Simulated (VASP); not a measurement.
# Mg5C in VASP: single point with PBE

Aim: the single point of Mg5C with PBE.

Program: VASP 6.6.1. These are calculated values, not measurements. Logs are shortened: lines on timing, memory, paths and dates and some standing lists are left out, and cuts for length are marked.

### 1 The cell of the first run

The cell holds a slab with vacuum, 6 atoms: a = 3.210 Å, b = 3.210 Å, c = 25.814 Å, α = 90.00°, β = 90.00°, γ = 120.00°.

### 2 Single point, PBE

The input, INCAR:

```
PREC = Accurate ; ENCUT = 520
EDIFF = 1E-6 ; ISMEAR = 0
SIGMA = 0.1 ; LREAL = False
LASPH = True ; NELM = 120
ALGO = Normal ; ISIF = 2
LWAVE = False ; LCHARG = False
LDIPOL = True ; IDIPOL = 3
DIPOL = 0.5 0.5 0.395 ; GGA = PE
NBANDS = 16 ; GGA_COMPAT = False
NELMDL = -8
```

The input, KPOINTS:

```
Automatic mesh
0
Gamma
  9 9 1
```

The input, POSCAR:

```
Mg5C
1.0
    3.2100692854      0.0000000000      0.0000000000
   -1.6050346427      2.7800015490      0.0000000000
    0.0000000000      0.0000000000     25.8140888362
Mg C
5 1
Direct
    0.6666666667      0.3333333333      0.1549541425
    0.3333333333      0.6666666667      0.2544717546
    0.6666666667      0.3333333333      0.3540573764
    0.3333333333      0.6666666667      0.4536480533
    0.6666666667      0.3333333333      0.5545068403
    1.0000000000      1.0000000000      0.5958107287
```

Potentials or basis: VASP PAW PBE potentials, release 64 (Mg, C).

Launch:

```console
cat potpaw_PBE.64/Mg/POTCAR potpaw_PBE.64/C/POTCAR > POTCAR
mpirun -np 1 vasp_std > vasp.out
```

OUTCAR:

```text
PREC = Accurate
   ENCUT = 520
   EDIFF = 1E-6
   ISMEAR = 0
   LREAL = False
   LASPH = True
   NELM = 120
   ISIF = 2
   GGA = PE
   NELMDL = -8

 ion  position               nearest neighbor table
   1  0.667  0.333  0.155-   2 3.17   2 3.17   2 3.17
   2  0.333  0.667  0.254-   1 3.17   1 3.17   1 3.17   3 3.17   3 3.17   3 3.17
   3  0.667  0.333  0.354-   2 3.17   2 3.17   2 3.17   4 3.17   4 3.17   4 3.17
   4  0.333  0.667  0.454-   3 3.17   3 3.17   3 3.17   5 3.20   5 3.20   5 3.20
   5  0.667  0.333  0.555-   6 2.14   6 2.14   6 2.14   4 3.20   4 3.20   4 3.20
   6  0.000  0.000  0.596-   5 2.14   5 2.14   5 2.14

  LATTYP: Found a hexagonal cell.
 ALAT       =     3.2100692854
 C/A-ratio  =     8.0415986513

  Lattice vectors:

 A1 = (   3.2100692854,   0.0000000000,   0.0000000000)
 A2 = (  -1.6050346427,   2.7800015490,   0.0000000000)
 A3 = (   0.0000000000,   0.0000000000,  25.8140888362)

Analysis of symmetry for initial positions (statically):
=====================================================================
 Subroutine PRICEL returns:
 Original cell was already a primitive cell.

 Routine SETGRP: Setting up the symmetry group for a
 hexagonal supercell.

 Subroutine GETGRP returns: Found  6 space group operations
 (whereof  6 operations were pure point group operations)
 out of a pool of 24 trial point group operations.

The static configuration has the point symmetry C_3v.

Analysis of symmetry for dynamics (positions and initial velocities):
=====================================================================
 Subroutine PRICEL returns:
 Original cell was already a primitive cell.

 Routine SETGRP: Setting up the symmetry group for a
 hexagonal supercell.

 Subroutine GETGRP returns: Found  6 space group operations
 (whereof  6 operations were pure point group operations)
 out of a pool of 24 trial point group operations.

The dynamic configuration has the point symmetry C_3v.

 Subroutine INISYM returns: Found  6 space group operations
 (whereof  6 operations are pure point group operations),
 and found     1 'primitive' translations

----------------------------------------------------------------------------------------

                                     Primitive cell

  volume of cell :     230.3649

  direct lattice vectors                    reciprocal lattice vectors
     3.210069285  0.000000000  0.000000000     0.311519756  0.179856015  0.000000000
    -1.605034643  2.780001549  0.000000000     0.000000000  0.359712030  0.000000000
     0.000000000  0.000000000 25.814088836     0.000000000  0.000000000  0.038738536

  length of vectors
     3.210069285  3.210069285 25.814088836     0.359712030  0.359712030  0.038738536

  position of ions in fractional coordinates (direct lattice)
     0.666666667  0.333333333  0.154954143
     0.333333333  0.666666667  0.254471755
     0.666666667  0.333333333  0.354057376
     0.333333333  0.666666667  0.453648053
     0.666666667  0.333333333  0.554506840
     0.000000000  0.000000000  0.595810729

  ion indices of the primitive-cell ions
   primitive index   ion index
                 1           1
                 2           2
                 3           3
                 4           4
                 5           5
                 6           6

----------------------------------------------------------------------------------------

 KPOINTS: Automatic mesh

Automatic generation of k-mesh.
 Grid dimensions read from file:
 generate k-points for:    9    9    1

 Generating k-lattice:

  Cartesian coordinates                     Fractional coordinates (reciprocal lattice)
     0.034613306  0.019984002  0.000000000     0.111111111  0.000000000  0.000000000
     0.000000000  0.039968003  0.000000000     0.000000000  0.111111111  0.000000000
     0.000000000  0.000000000  0.038738536     0.000000000  0.000000000  1.000000000

  Length of vectors
     0.039968003  0.039968003  0.038738536

  Shift w.r.t. Gamma in fractional coordinates (k-lattice)
     0.000000000  0.000000000  0.000000000

 Subroutine IBZKPT returns following result:
 ===========================================

 Found     12 irreducible k-points:

 Following reciprocal coordinates:
            Coordinates               Weight
  0.000000  0.000000  0.000000      1.000000
  0.111111 -0.000000  0.000000      6.000000
  0.222222 -0.000000  0.000000      6.000000
  0.333333 -0.000000  0.000000      6.000000
  0.444444 -0.000000  0.000000      6.000000
  0.111111  0.111111  0.000000      6.000000
  0.222222  0.111111  0.000000     12.000000
  0.333333  0.111111  0.000000     12.000000
  0.444444  0.111111  0.000000      6.000000
  0.222222  0.222222  0.000000      6.000000
  0.333333  0.222222  0.000000     12.000000
  0.333333  0.333333  0.000000      2.000000
   k-points           NKPTS =     12   k-points in BZ     NKDIM =     12   number of bands    NBANDS=     16
   number of dos      NEDOS =    301   number of ions     NIONS =      6
   total plane-waves  NPLWV = 110592
   dimension x,y,z NGX =    24 NGY =   24 NGZ =  192
   dimension x,y,z NGXF=    48 NGYF=   48 NGZF=  384
   ions per type =               5   1
   NGX,Y,Z   is equivalent  to a cutoff of  12.43, 12.43, 12.37 a.u.
   NGXF,Y,Z  is equivalent  to a cutoff of  24.86, 24.86, 24.73 a.u.
 SYSTEM =  unknown system
   PREC   = accura    normal or accurate (medium, high low for compatibility)
   ISTART =      0    job   : 0-new  1-cont  2-samecut
   ICHARG =      2    charge: 1-file 2-atom 10-const
   ISPIN  =      1    spin polarized calculation?
   LNONCOLLINEAR =      F non collinear calculations
   LSORBIT =      F    spin-orbit coupling
   LASPH  =      T    aspherical Exc in radial PAW
   ENCUT  =  520.0 eV  38.22 Ry    6.18 a.u.   5.97  5.97 48.00*2*pi/ulx,y,z
   NELM   =    120;   NELMIN=  2; NELMDL= -8     # of ELM steps
   EDIFF  = 0.1E-05   stopping-criterion for ELM
   LREAL  =      F    real-space projection
   EDIFFG = 0.1E-04   stopping-criterion for IOM
   NSW    =      0    number of steps for IOM
   IBRION =     -1    ionic relax: 0-MD 1-quasi-New 2-CG
   NFREE  =      0    steps in history (QN), initial steepest desc. (CG)
   ISIF   =      2    stress and relaxation
   ISYM   =      2    0-nonsym 1-usesym 2-fastsym
   POTIM  = 0.5000    time-step for ionic-motion
   TEBEG  =    0.0;   TEEND  =   0.0 temperature during run
   PSTRESS=    0.0 pullay stress
   NELECT =      14.0000    total number of electrons
   NUPDOWN=      -1.0000    fix difference up-down
   EMIN   =  10.00;   EMAX   =-10.00  energy-range for DOS
   EFERMI =   0.00;   METHOD = LEGACY
   ISMEAR =     0;   SIGMA  =   0.10  broadening in eV -4-tet -1-fermi 0-gaus
   EFERMI_NEDOS =   21; number of points for ismear=-14 and -15
   IALGO  =     38    algorithm
   IMIX   =      4    mixing-type and parameters
     AMIX     =   0.40;   BMIX     =  1.00
     AMIX_MAG =   1.60;   BMIX_MAG =  1.00
  volume/ion in A,a.u.               =      38.39       259.10
  Fermi-wavevector in a.u.,A,eV,Ry     =   0.643644  1.216310  5.636581  0.414277
  Thomas-Fermi vector in A             =   1.710711
   LORBIT       =      0    0 simple, 1 ext, 2 COOP (PROOUT), +10 PAW based schemes
   GGA     = PE    functional components
   LHFCALC =     F    Hartree Fock is set to
   AEXX    =    0.0000 exact exchange contribution
   IVDW    =     0    specifies the selected vdW correction
   LEPSILON=     F    determine dielectric tensor
   LRPA    =     F    only Hartree local field effects (RPA)
 non-spin polarized calculation
 Gauss-broadening in eV      SIGMA  =   0.10
  energy-cutoff  :      520.00
  volume of cell :      230.36
 maximum number of plane-waves:      6242
 NGX is ok and might be reduce to    24

 number of electron      14.0000000 magnetization

 dipolmoment           0.000000      0.000000      0.154639 electrons x Angstroem

 Free energy of the ion-electron system (eV)
  ---------------------------------------------------
  ext. energy  EPLUGINS =         0.00000000
  ---------------------------------------------------
  free energy    TOTEN  =       -11.61703551 eV

  energy without entropy =      -11.59589786  energy(sigma->0) =      -11.60646668

 E-fermi :  -1.1450     XC(G=0):  -5.2038

 val. band max:       -1.1536924146   @ k =   0.3333   0.2222   0.0000
 cond. band min:      -1.1360113017   @ k =   0.3333   0.3333   0.0000
 fundamental gap:      0.0176811128
 Fermi energy:        -1.1449709496

 k-point     1 :       0.0000    0.0000    0.0000
  band No.  band energies     occupation
      1     -11.4416      2.00000
      2      -7.8283      2.00000
      3      -7.1470      2.00000
      4      -6.0140      2.00000
      5      -4.5907      2.00000
      6      -3.0623      2.00000
[... 8 lines left out ...]
     15       5.8466      0.00000
     16       7.4679      0.00000

 k-point     2 :       0.1111   -0.0000    0.0000
  band No.  band energies     occupation
      1     -11.2929      2.00000
      2      -7.5887      2.00000
      3      -6.9105      2.00000
      4      -5.7830      2.00000
      5      -4.3699      2.00000
      6      -2.8541      2.00000
[... 8 lines left out ...]
     15       6.0399      0.00000
     16       6.7494      0.00000

 k-point     3 :       0.2222   -0.0000    0.0000
  band No.  band energies     occupation
      1     -10.8759      2.00000
      2      -6.8738      2.00000
      3      -6.2058      2.00000
      4      -5.0975      2.00000
      5      -3.7228      2.00000
      6      -2.2540      2.00000
[... 8 lines left out ...]
     15       4.9517      0.00000
     16       5.5135      0.00000
[... 134 lines left out ...]
 k-point    11 :       0.3333    0.2222    0.0000
  band No.  band energies     occupation
      1      -9.6378      2.00000
      2      -3.7047      2.00000
      3      -3.3356      2.00000
      4      -2.7172      2.00000
      5      -2.0916      2.00000
      6      -1.8072      2.00000
[... 8 lines left out ...]
     15       2.2688      0.00000
     16       2.5778      0.00000

 k-point    12 :       0.3333    0.3333    0.0000
  band No.  band energies     occupation
      1      -9.5046      2.00000
      2      -3.1864      2.00000
      3      -2.9726      2.00000
      4      -1.6606      2.00000
      5      -1.5842      2.00000
      6      -1.5529      2.00000
[... 8 lines left out ...]
     15       1.8489      0.00000
     16       1.9897      0.00000

------------------------ aborting loop because EDIFF is reached ----------------------------------------

 vacuum level on the upper side and lower side of the slab       (xc-potential included)         1.390        -1.725

  FORCE on cell =-STRESS in cart. coord.  units (eV):
  Direction    XX          YY          ZZ          XY          YZ          ZX
  --------------------------------------------------------------------------------------
  -------------------------------------------------------------------------------------
  Total        0.1825065      0.1825065      0.3801485     -0.0000000     -0.0000000      0.0000000
  in kB        1.2693245      1.2693245      2.6439157     -0.0000000     -0.0000000      0.0000000
  external PRESSURE =       1.7275216 kB  Pullay stress =       0.0000000 kB

 VOLUME and BASIS-vectors are now :
 -----------------------------------------------------------------------------
  energy-cutoff  :      520.00
  volume of cell :      230.36
      direct lattice vectors                 reciprocal lattice vectors
     3.210069285  0.000000000  0.000000000     0.311519756  0.179856015  0.000000000
    -1.605034643  2.780001549  0.000000000     0.000000000  0.359712030  0.000000000
     0.000000000  0.000000000 25.814088836     0.000000000  0.000000000  0.038738536

 POSITION                                       TOTAL-FORCE (eV/Angst)
 -----------------------------------------------------------------------------------
      1.60503      0.92667      4.00000        -0.000000      0.000000     -0.057000
     -0.00000      1.85333      6.56896         0.000000      0.000000      0.088303
      1.60503      0.92667      9.13967        -0.000000     -0.000000     -0.041168
     -0.00000      1.85333     11.71051        -0.000000      0.000000     -0.097866
      1.60503      0.92667     14.31409         0.000000     -0.000000      0.103320
      0.00000      0.00000     15.38031        -0.000000     -0.000000      0.004410
 -----------------------------------------------------------------------------------
    total drift:                                0.000000      0.000000      0.000067

  FREE ENERGIE OF THE ION-ELECTRON SYSTEM (eV)
  ---------------------------------------------------
  free  energy   TOTEN  =       -11.6170355073 eV

  energy  without entropy=      -11.5958978604  energy(sigma->0) =      -11.60646668

 vacuum level on the upper side and lower side of the slab         5.522         2.336
```

Wall time 1.9 min (1 thread of Intel Xeon 8481C, shared host); peak memory 0.33 GiB.

What came out:

```
Free energy            : -11.6170 eV
Largest force          : 0.103 eV/Å
Band gap on the k mesh : zero (bands 7 and 8 overlap by 0.12 eV)
```

Forces on the atoms (eV/Å):
```
Mg   0.000  0.000 -0.057
Mg   0.000  0.000  0.088
Mg   0.000  0.000 -0.041
Mg   0.000  0.000 -0.098
Mg   0.000  0.000  0.103
C    0.000  0.000  0.004
```

Levels at points of the mesh, in eV from the Fermi level:
| k point | band 3 | band 4 | band 5 | band 6 | band 7 | band 8 | band 9 | band 10 | band 11 | band 12 |
| --- | --- | --- | --- | --- | --- | --- | --- | --- | --- | --- |
| (0.00, 0.00, 0.00) | -6.00 | -4.87 | -3.45 | -1.92 | -0.56 | 1.26 | 1.35 | 1.35 | 2.97 | 4.19 |
